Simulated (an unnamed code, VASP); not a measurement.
Two plane-wave programs on CoO

```
Co O
1.0
    -1.50800    1.50800    2.10725
     1.50800   -1.50800    2.10725
     1.50800    1.50800   -2.10725
Co O
1 1
Direct
  0.00000 0.00000 0.00000
  0.50000 0.50000 0.00000
```

Alike in both runs: task single point; functional PBE; k mesh 12 × 12 × 12; occupations fermi-dirac, width 0.05 eV; collinear spin.

```csv
,VASP,unnamed code
version,VASP 6.6.1,unnamed code
potentials or method,"VASP PAW PBE potentials, release 64 (Co, O)",unnamed-code PAW
plane-wave cutoff (eV),520,420
valence electrons in the cell,15,23
```

|  | VASP | unnamed code | unnamed code less VASP |
| --- | --- | --- | --- |
| gap on the k mesh at the Fermi level (eV) | none | none | - |
| pressure (GPa) | -0.8 | 0.0 | +0.77 |
| traceless stress, the component that is largest in VASP (GPa) | 0.11 | 0.11 | -0.005 |
| net moment per atom (μB) | 1.44 | 1.46 | +0.017 |
| size of the moment on the site where the two differ most (μB) | 2.54 | 2.48 | -0.066 |

Site moments also hang on the region over which each program counts them. A gap of «none» marks a metal or a gap that the smearing closes. With one functional, cell and mesh, what is left measures potentials, basis and numerics. VASP's potentials hold 15 valence electrons a cell and the unnamed code's 23, so a difference there can come from the potentials and not from the codes.

How long it took:

|  | VASP | unnamed code |
| --- | --- | --- |
| wall time | not given | 6.7 s |
| run on | 1 core | 2 threads |
| processor | Intel Xeon Platinum 8259CL (Skylake/Cascade Lake) | Arm Neoverse V1 |
| launch command | `mpirun -np 1 vasp_std > vasp.out` | `dft run input.yaml --threads 2 --pin off --max-ram 5632MiB --backend cpu --events-out ev --progress --plain --runs-dir out` |

Each time is that of a single run on a host shared with other jobs, which can slow it. A run may also have computed things that aren't shown. The unnamed code was a development build.
